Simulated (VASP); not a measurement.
**W16N (a cell with a defect): single point with PBE+D3(BJ)**

W16N (a cell with a defect):

```
CELL_PARAMETERS angstrom
6.32000 0.00000 0.00000
0.00000 6.32000 0.00000
0.00000 0.00000 6.32000
ATOMIC_POSITIONS crystal
W 0.99882 0.99882 0.00183
W 0.49878 0.99305 0.99500
W 0.99882 0.50117 0.00183
W 0.99885 0.99346 0.51250
W 0.28504 0.25000 0.24688
W 0.49878 0.50694 0.99500
W 0.49886 0.99506 0.50732
W 0.71257 0.25000 0.24665
W 0.99885 0.50652 0.51250
W 0.24970 0.74999 0.25476
W 0.25010 0.24999 0.75858
W 0.49886 0.50493 0.50732
W 0.74792 0.74999 0.25474
W 0.74752 0.24999 0.75852
W 0.24773 0.74999 0.75899
W 0.75002 0.74999 0.75900
N 0.99876 0.24999 0.32339
```

```
Program             : VASP 6.6.1
Task                : single point
Functional          : PBE
Dispersion          : D3(BJ)
Potentials or basis : VASP PAW PBE potentials, release 64 (W_sv, N)
Cutoff              : 520 eV
k mesh              : 3 × 3 × 3
Occupations         : fermi-dirac, width 0.1 eV
Spin                : no spin polarisation
```

| Quantity | Value |
| --- | --- |
| Pressure | 11.9 GPa |
| Largest force | 0.786 eV/Å |
| Band gap on the k mesh | zero (an odd number of electrons rules out a gap without spin polarisation) |
| Dispersion energy per atom | -0.684 eV |

Forces in eV/Å, atoms in the order of the input:
```
W    0.001 -0.005  0.071
W    0.003 -0.066  0.021
W    0.001  0.005  0.071
W   -0.001  0.182  0.093
W    0.291  0.000  0.007
W    0.003  0.066  0.021
W    0.000 -0.039  0.087
W   -0.289  0.000  0.021
W   -0.001 -0.182  0.093
W   -0.028  0.000  0.064
W    0.004  0.000  0.038
W    0.000  0.039  0.087
W    0.028  0.000  0.063
W   -0.004  0.000  0.044
W   -0.075  0.000  0.001
W    0.065  0.000  0.003
N    0.004  0.000 -0.786
```

Stress tensor (GPa, compression positive):
```
18.43  0.00  0.01
 0.00  8.22  0.00
 0.01  0.00  9.14
```

Levels at points of the mesh, in eV from the Fermi level:
| k point | band 112 | band 113 | band 114 | band 115 | band 116 | band 117 | band 118 | band 119 |
| --- | --- | --- | --- | --- | --- | --- | --- | --- |
| (0.00, 0.00, 0.00) | -0.55 | -0.52 | 0.04 | 0.28 | 0.43 | 0.56 | 0.61 | 0.61 |

Wall time 19 min on 1 thread of Intel(R) Xeon(R) Platinum 8259CL CPU @ 2.50GHz (Skylake/Cascade Lake), on a shared host, peak memory 0.49 GiB.

Caveat: spin-orbit coupling is left out, which moves the levels of the heavy elements.
